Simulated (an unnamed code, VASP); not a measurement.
## One calculation of Al5Cl2, two programs

```
Al Cl
1.0
     5.03439    0.00000    0.00000
     0.00000    5.03439    0.00000
     0.00000    0.00000    5.89987
Al Cl
5 2
Cartesian
  0.0000 2.5172 4.3842
  2.5172 0.0000 4.3842
  0.0000 2.5172 1.5157
  2.5172 0.0000 1.5157
  0.0000 0.0000 2.9499
  2.5172 2.5172 2.9499
  2.5172 2.5172 0.0000
```

Alike in both runs: functional PBE; k mesh 8 × 8 × 6; occupations gaussian, width 0.1 eV; no spin polarisation.

The unnamed code relaxed the structure, and its values are those at the end. VASP's run is a single point on that final structure, the one shown.

|  | VASP | unnamed code |
| --- | --- | --- |
| version | VASP 6.6.1 | unnamed code |
| potentials or method | VASP PAW PBE potentials, release 64 (Al, Cl) | scalar-relativistic, plane waves, PAW |
| plane-wave cutoff (eV) | 520 | 420 |
| valence electrons in the cell | 29 | 29 |

|  | VASP | unnamed code | unnamed code less VASP |
| --- | --- | --- | --- |
| gap on the k mesh at the Fermi level (eV) | none | none | - |
| pressure (GPa) | 0.0 | 0.0 | +0.03 |

A gap of «none» marks a metal or a gap that the smearing closes. With one functional, cell and mesh, what is left measures potentials, basis and numerics.

Run times:

- unnamed code: 117 s of wall time on 1 thread of an Intel Xeon at 2.5 GHz (Skylake/Cascade Lake), started by `dft run input.yaml --threads 1 --pin off --max-ram 2560MiB --backend cpu --events-out ev --progress --plain --runs-dir out`.

Each time is that of a single run on a shared host, so it is rough. The unnamed code's time covers its whole relaxation, of 4 steps. The unnamed code was a development build. These times show the scale of the cost.
